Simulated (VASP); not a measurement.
# SrAl2Os (P-6m2) in VASP: notebook

The runs below take SrAl2Os through single point, with PBE.

Everything below comes from runs of VASP 6.6.1. Logs are shortened: lines on timing, memory, paths and dates and some standing lists are left out, and cuts for length are marked.

## 1. The cell of the first run

The structure is hexagonal, space group P-6m2 (No. 187). The conventional cell has a = 3.532 Å, b = 3.532 Å, c = 9.596 Å, α = 90.00°, β = 90.00°, γ = 120.00°. Sr (site symmetry -6m2) has 6 Al at 3.51 Å and 6 Sr at 3.53 Å within 4.6 Å. Al (site symmetry 3m) has 3 Os at 2.82 Å and 3 Sr at 3.51 Å and 6 Al at 3.53 Å within 3.7 Å. Os (site symmetry -6m2) has 6 Al at 2.82 Å and 6 Os at 3.53 Å within 3.7 Å.

The cell was generated, and may not be a known phase.

## 2. Single point, PBE

INCAR reads:

```
SYSTEM = SrAl2Os
ALGO = Normal
EDIFF = 1E-7
ENCUT = 520
GGA = PE
ISIF = 2
ISMEAR = 0
LASPH = .True.
LCHARG = .False.
LREAL = .False.
LWAVE = .False.
NBANDS = 20
NELM = 100
PREC = Accurate
SIGMA = 0.1
```

KPOINTS reads:

```
k-points
0
Gamma
  6 6 2
  0 0 0
```

POSCAR reads:

```
SrAl2Os
1.0
    3.5318201800      0.0000000000      0.0000000000
   -1.7659100900      3.0586460000      0.0000000000
    0.0000000000      0.0000000000      9.5959115200
Sr Al Os
1 2 1
Direct
    0.3333333300      0.6666666700      0.5000000000
    0.0000000000      0.0000000000      0.7975699200
    0.0000000000      0.0000000000      0.2024300800
    0.3333333300      0.6666666700      0.0000000000
```

Potentials or basis: VASP PAW PBE potentials, release 64 (Sr_sv, Al, Os).

Started as:

```
> cat potpaw_PBE.64/Sr_sv/POTCAR potpaw_PBE.64/Al/POTCAR potpaw_PBE.64/Os/POTCAR > POTCAR
> mpirun -np 1 vasp_std > vasp.out
```

OUTCAR:

```text
SYSTEM = SrAl2Os
   EDIFF = 1E-7
   ENCUT = 520
   GGA = PE
   ISIF = 2
   ISMEAR = 0
   LASPH = .True.
   LREAL = .False.
   NELM = 100
   PREC = Accurate

 ion  position               nearest neighbor table
   1  0.333  0.667  0.500-   2 3.51   3 3.51   2 3.51   3 3.51   2 3.51   3 3.51
   2  0.000  0.000  0.798-   4 2.82   4 2.82   4 2.82   1 3.51   1 3.51   1 3.51
   3  0.000  0.000  0.202-   4 2.82   4 2.82   4 2.82   1 3.51   1 3.51   1 3.51
   4  0.333  0.667  0.000-   2 2.82   3 2.82   2 2.82   3 2.82   2 2.82   3 2.82

  LATTYP: Found a hexagonal cell.
 ALAT       =     3.5318201800
 C/A-ratio  =     2.7169875676

  Lattice vectors:

 A1 = (   3.5318201800,   0.0000000000,   0.0000000000)
 A2 = (  -1.7659100900,   3.0586460000,   0.0000000000)
 A3 = (   0.0000000000,   0.0000000000,   9.5959115200)

Analysis of symmetry for initial positions (statically):
=====================================================================
 Subroutine PRICEL returns:
 Original cell was already a primitive cell.

 Routine SETGRP: Setting up the symmetry group for a
 hexagonal supercell.

 Subroutine GETGRP returns: Found 12 space group operations
 (whereof 12 operations were pure point group operations)
 out of a pool of 24 trial point group operations.

The static configuration has the point symmetry D_3h.

Analysis of symmetry for dynamics (positions and initial velocities):
=====================================================================
 Subroutine PRICEL returns:
 Original cell was already a primitive cell.

 Routine SETGRP: Setting up the symmetry group for a
 hexagonal supercell.

 Subroutine GETGRP returns: Found 12 space group operations
 (whereof 12 operations were pure point group operations)
 out of a pool of 24 trial point group operations.

The dynamic configuration has the point symmetry D_3h.

 Subroutine INISYM returns: Found 12 space group operations
 (whereof 12 operations are pure point group operations),
 and found     1 'primitive' translations

----------------------------------------------------------------------------------------

                                     Primitive cell

  volume of cell :     103.6607

  direct lattice vectors                    reciprocal lattice vectors
     3.531820180  0.000000000  0.000000000     0.283140123  0.163471026  0.000000000
    -1.765910090  3.058646000  0.000000000     0.000000000  0.326942052  0.000000000
     0.000000000  0.000000000  9.595911520     0.000000000  0.000000000  0.104211048

  length of vectors
     3.531820180  3.531820182  9.595911520     0.326942052  0.326942052  0.104211048

  position of ions in fractional coordinates (direct lattice)
     0.333333330  0.666666670  0.500000000
     0.000000000  0.000000000  0.797569920
     0.000000000  0.000000000  0.202430080
     0.333333330  0.666666670  0.000000000

  ion indices of the primitive-cell ions
   primitive index   ion index
                 1           1
                 2           2
                 3           3
                 4           4

----------------------------------------------------------------------------------------

 KPOINTS: k-points

Automatic generation of k-mesh.
 Grid dimensions read from file:
 generate k-points for:    6    6    2

 Generating k-lattice:

  Cartesian coordinates                     Fractional coordinates (reciprocal lattice)
     0.047190020  0.027245171  0.000000000     0.166666667  0.000000000  0.000000000
     0.000000000  0.054490342  0.000000000     0.000000000  0.166666667  0.000000000
     0.000000000  0.000000000  0.052105524     0.000000000  0.000000000  0.500000000

  Length of vectors
     0.054490342  0.054490342  0.052105524

  Shift w.r.t. Gamma in fractional coordinates (k-lattice)
     0.000000000  0.000000000  0.000000000

 Subroutine IBZKPT returns following result:
 ===========================================

 Found     14 irreducible k-points:

 Following reciprocal coordinates:
            Coordinates               Weight
  0.000000  0.000000  0.000000      1.000000
  0.166667  0.000000  0.000000      6.000000
  0.333333 -0.000000  0.000000      6.000000
  0.500000  0.000000  0.000000      3.000000
  0.166667  0.166667  0.000000      6.000000
  0.333333  0.166667  0.000000     12.000000
  0.333333  0.333333  0.000000      2.000000
  0.000000  0.000000  0.500000      1.000000
  0.166667  0.000000  0.500000      6.000000
  0.333333 -0.000000  0.500000      6.000000
  0.500000  0.000000  0.500000      3.000000
  0.166667  0.166667  0.500000      6.000000
  0.333333  0.166667  0.500000     12.000000
  0.333333  0.333333  0.500000      2.000000
   k-points           NKPTS =     14   k-points in BZ     NKDIM =     14   number of bands    NBANDS=     20
   number of dos      NEDOS =    301   number of ions     NIONS =      4
   total plane-waves  NPLWV =  56448
   dimension x,y,z NGX =    28 NGY =   28 NGZ =   72
   dimension x,y,z NGXF=    56 NGYF=   56 NGZF=  144
   ions per type =               1   2   1
   NGX,Y,Z   is equivalent  to a cutoff of  13.18, 13.18, 12.47 a.u.
   NGXF,Y,Z  is equivalent  to a cutoff of  26.36, 26.36, 24.95 a.u.
 SYSTEM =  SrAl2Os
   PREC   = accura    normal or accurate (medium, high low for compatibility)
   ISTART =      0    job   : 0-new  1-cont  2-samecut
   ICHARG =      2    charge: 1-file 2-atom 10-const
   ISPIN  =      1    spin polarized calculation?
   LNONCOLLINEAR =      F non collinear calculations
   LSORBIT =      F    spin-orbit coupling
   LASPH  =      T    aspherical Exc in radial PAW
   ENCUT  =  520.0 eV  38.22 Ry    6.18 a.u.   6.57  6.57 17.84*2*pi/ulx,y,z
   NELM   =    100;   NELMIN=  2; NELMDL= -5     # of ELM steps
   EDIFF  = 0.1E-06   stopping-criterion for ELM
   LREAL  =      F    real-space projection
   EDIFFG = 0.1E-05   stopping-criterion for IOM
   NSW    =      0    number of steps for IOM
   IBRION =     -1    ionic relax: 0-MD 1-quasi-New 2-CG
   NFREE  =      0    steps in history (QN), initial steepest desc. (CG)
   ISIF   =      2    stress and relaxation
   ISYM   =      2    0-nonsym 1-usesym 2-fastsym
   POTIM  = 0.5000    time-step for ionic-motion
   TEBEG  =    0.0;   TEEND  =   0.0 temperature during run
   PSTRESS=    0.0 pullay stress
   NELECT =      24.0000    total number of electrons
   NUPDOWN=      -1.0000    fix difference up-down
   EMIN   =  10.00;   EMAX   =-10.00  energy-range for DOS
   EFERMI =   0.00;   METHOD = LEGACY
   ISMEAR =     0;   SIGMA  =   0.10  broadening in eV -4-tet -1-fermi 0-gaus
   EFERMI_NEDOS =   21; number of points for ismear=-14 and -15
   IALGO  =     38    algorithm
   IMIX   =      4    mixing-type and parameters
     AMIX     =   0.40;   BMIX     =  1.00
     AMIX_MAG =   1.60;   BMIX_MAG =  1.00
  volume/ion in A,a.u.               =      25.92       174.88
  Fermi-wavevector in a.u.,A,eV,Ry     =   1.005250  1.899646 13.749051  1.010527
  Thomas-Fermi vector in A             =   2.137917
   LORBIT       =      0    0 simple, 1 ext, 2 COOP (PROOUT), +10 PAW based schemes
   GGA     = PE    functional components
   LHFCALC =     F    Hartree Fock is set to
   AEXX    =    0.0000 exact exchange contribution
   IVDW    =     0    specifies the selected vdW correction
   LEPSILON=     F    determine dielectric tensor
   LRPA    =     F    only Hartree local field effects (RPA)
 non-spin polarized calculation
 Gauss-broadening in eV      SIGMA  =   0.10
  energy-cutoff  :      520.00
  volume of cell :      103.66
 maximum number of plane-waves:      2868
 NGX is ok and might be reduce to    28

 number of electron      24.0000000 magnetization

 Free energy of the ion-electron system (eV)
  ---------------------------------------------------
  ext. energy  EPLUGINS =         0.00000000
  ---------------------------------------------------
  free energy    TOTEN  =       -18.25620188 eV

  energy without entropy =      -18.22536450  energy(sigma->0) =      -18.24078319

 E-fermi :   3.7828     XC(G=0):  -9.4118

 val. band max:        3.7651731254   @ k =   0.3333  -0.0000   0.0000
 cond. band min:       3.8283904874   @ k =   0.3333   0.3333   0.5000
 fundamental gap:      0.0632173621
 Fermi energy:         3.7828365340

 k-point     1 :       0.0000    0.0000    0.0000
  band No.  band energies     occupation
      1     -32.0951      2.00000
      2     -14.0656      2.00000
      3     -13.7705      2.00000
      4     -13.7705      2.00000
      5      -3.7261      2.00000
      6      -1.9202      2.00000
[... 12 lines left out ...]
     19       9.5427      0.00000
     20      11.2305      0.00000

 k-point     2 :       0.1667    0.0000    0.0000
  band No.  band energies     occupation
      1     -32.0685      2.00000
      2     -14.0243      2.00000
      3     -14.0097      2.00000
      4     -13.8222      2.00000
      5      -3.2473      2.00000
      6      -1.6209      2.00000
[... 12 lines left out ...]
     19       8.7245      0.00000
     20       9.8511      0.00000

 k-point     3 :       0.3333   -0.0000    0.0000
  band No.  band energies     occupation
      1     -32.0147      2.00000
      2     -14.4558      2.00000
      3     -13.9402      2.00000
      4     -13.9233      2.00000
      5      -1.9265      2.00000
      6      -0.8240      2.00000
[... 12 lines left out ...]
     19       8.3287      0.00000
     20       8.7070      0.00000

 k-point     4 :       0.5000    0.0000    0.0000
  band No.  band energies     occupation
      1     -31.9875      2.00000
      2     -14.6653      2.00000
      3     -13.9727      2.00000
      4     -13.8974      2.00000
      5      -0.6209      2.00000
      6      -0.1991      2.00000
[... 199 lines left out ...]
 k-point    13 :       0.3333    0.1667    0.5000
  band No.  band energies     occupation
      1     -31.9875      2.00000
      2     -14.5551      2.00000
      3     -14.0988      2.00000
      4     -13.8977      2.00000
      5      -0.7641      2.00000
      6      -0.1749      2.00000
[... 12 lines left out ...]
     19       7.5702      0.00000
     20       7.8042      0.00000

 k-point    14 :       0.3333    0.3333    0.5000
  band No.  band energies     occupation
      1     -31.9739      2.00000
      2     -14.4008      2.00000
      3     -14.3979      2.00000
      4     -13.8764      2.00000
      5       0.1997      2.00000
      6       0.4337      2.00000
[... 12 lines left out ...]
     19       7.0726      0.00000
     20       7.7382      0.00000

------------------------ aborting loop because EDIFF is reached ----------------------------------------

  FORCE on cell =-STRESS in cart. coord.  units (eV):
  Direction    XX          YY          ZZ          XY          YZ          ZX
  --------------------------------------------------------------------------------------
  -------------------------------------------------------------------------------------
  Total       -6.8077712     -6.8077712    -10.1115565      0.0000000      0.0000000      0.0000000
  in kB     -105.2207760   -105.2207762   -156.2840152      0.0000000      0.0000000      0.0000000
  external PRESSURE =    -122.2418558 kB  Pullay stress =       0.0000000 kB

 VOLUME and BASIS-vectors are now :
 -----------------------------------------------------------------------------
  energy-cutoff  :      520.00
  volume of cell :      103.66
      direct lattice vectors                 reciprocal lattice vectors
     3.531820180  0.000000000  0.000000000     0.283140123  0.163471026  0.000000000
    -1.765910090  3.058646000  0.000000000     0.000000000  0.326942052  0.000000000
     0.000000000  0.000000000  9.595911520     0.000000000  0.000000000  0.104211048

 POSITION                                       TOTAL-FORCE (eV/Angst)
 -----------------------------------------------------------------------------------
     -0.00000      2.03910      4.79796         0.000000      0.000000      0.000000
      0.00000      0.00000      7.65341        -0.000000      0.000000      1.784383
      0.00000      0.00000      1.94250        -0.000000      0.000000     -1.784383
     -0.00000      2.03910      0.00000        -0.000000      0.000000      0.000000
 -----------------------------------------------------------------------------------
    total drift:                                0.000016     -0.000009     -0.000000

  FREE ENERGIE OF THE ION-ELECTRON SYSTEM (eV)
  ---------------------------------------------------
  free  energy   TOTEN  =       -18.2562018824 eV

  energy  without entropy=      -18.2253644993  energy(sigma->0) =      -18.24078319
```

Run time: 46 s. Hardware: 1 thread of Intel Xeon 8259CL, shared host; peak memory 0.24 GiB.

What came out:

```
Free energy            : -18.2562 eV
Pressure               : -12.2 GPa
Largest force          : 1.784 eV/Å
Band gap on the k mesh : zero (bands 12 and 13 overlap by 0.57 eV)
```

Forces on the atoms (eV/Å):
```
Sr   0.000  0.000  0.000
Al   0.000  0.000  1.784
Al   0.000  0.000 -1.784
Os   0.000  0.000  0.000
```

Caveat: the stress differs along the axes, from -16 to -11 GPa; spin-orbit coupling is left out, which moves the levels of the heavy elements; forces of over 1 eV/Å act on the atoms, so gaps and moduli don't describe the material at rest.

## 3. Single point, PBE, collinear spin

This run uses another cell than the first one, of 20.86 Å³/atom.

INCAR reads:

```
SYSTEM = SrAl2Os
PREC     = Accurate       ! precision mode
ENCUT    = 520            ! plane-wave cutoff, eV
EDIFF    = 1E-6           ! SCF threshold, eV
ISMEAR   = 0              ! smearing method
SIGMA    = 0.1            ! smearing width, eV
LREAL    = .False.        ! projectors in reciprocal space
LASPH    = .True.         ! aspherical terms in the spheres
NELM     = 150            ! most SCF steps
ALGO     = Fast           ! electronic algorithm
ISIF     = 2              ! what is computed and relaxed
LWAVE    = .False.        ! write WAVECAR
LCHARG   = .True.         ! write CHGCAR
ISPIN    = 2              ! spin polarisation
MAGMOM   = 0 0 0 1        ! initial moments
LORBIT   = 11             ! projections on sites
LMAXMIX  = 4              ! l up to which the mixer works
GGA      = PE             ! functional
LELF     = .True.         ! ELF
LVHAR    = .True.       
NBANDS   = 24             ! bands
```

KPOINTS reads:

```
regular mesh
0
Gamma
  6 6 2
  0 0 0
```

POSCAR reads:

```
SrAl2Os
1.0
    3.2676704728      0.0000000000      0.0000000000
   -1.6338352364      2.8298856407      0.0000000000
    0.0000000000      0.0000000000      9.0241127469
Sr Al Os
1 2 1
Direct
    0.3333333333      0.6666666667      0.5000000000
    0.0000000000      0.0000000000      0.8099305650
    0.0000000000      0.0000000000      0.1900694350
    0.3333333333      0.6666666667      0.0000000000
```

Potentials or basis: VASP PAW PBE potentials, release 64 (Sr_sv, Al, Os).

Started as:

```
> cat potpaw_PBE.64/Sr_sv/POTCAR potpaw_PBE.64/Al/POTCAR potpaw_PBE.64/Os/POTCAR > POTCAR
> mpirun -np 1 vasp_std > vasp.out
```

It took 66 s on 1 thread of Intel Xeon 8259CL, shared host; peak memory 0.25 GiB.

The run converged. Its results:

```yaml
Free_energy: -19.4447 eV
Pressure: 0.0 GPa
Band_gap_on_the_k_mesh: zero (filled and empty bands overlap)
Net_moment: 0.00 μB per cell
Valence_electrons_inside_the_program's_atomic_spheres: Sr 8.18; Al 0.79; Os 7.21
```

Levels at points of the mesh, in eV from the Fermi level:
Spin up:
```
           k point  band 9  band 10  band 11  band 12  band 13  band 14  band 15  band 16
(0.00, 0.00, 0.00)   -1.80    -1.80    -0.72    -0.72     0.40     0.48     3.45     3.45
(0.50, 0.00, 0.00)   -1.79    -1.46    -1.25    -0.89     0.80     0.87     1.71     2.83
(0.00, 0.00, 0.50)   -1.80    -1.80    -0.72    -0.72    -0.51     1.07     3.45     3.45
(0.50, 0.00, 0.50)   -2.39    -1.45    -0.66    -0.39     0.30     0.80     1.78     3.17
```
Spin down:
```csv
k point,band 8,band 9,band 10,band 11,band 12,band 13,band 14,band 15,band 16,band 17
"(0.00, 0.00, 0.00)",-2.22,-1.80,-1.80,-0.72,-0.72,0.40,0.48,3.45,3.45,6.59
"(0.50, 0.00, 0.00)",-2.78,-1.79,-1.46,-1.25,-0.89,0.80,0.87,1.71,2.83,4.54
"(0.00, 0.00, 0.50)",-2.25,-1.80,-1.80,-0.72,-0.72,-0.51,1.07,3.45,3.45,6.50
"(0.50, 0.00, 0.50)",-2.73,-2.39,-1.45,-0.66,-0.39,0.30,0.80,1.78,3.17,4.02
```

Caveat: the k points lie up to 0.37 Å⁻¹ apart, too coarse for converged energies and pressures of a metal; spin-orbit coupling is left out, which moves the levels of the heavy elements.

The gap in the log of VASP goes by the Fermi energy; the results here count the filled bands.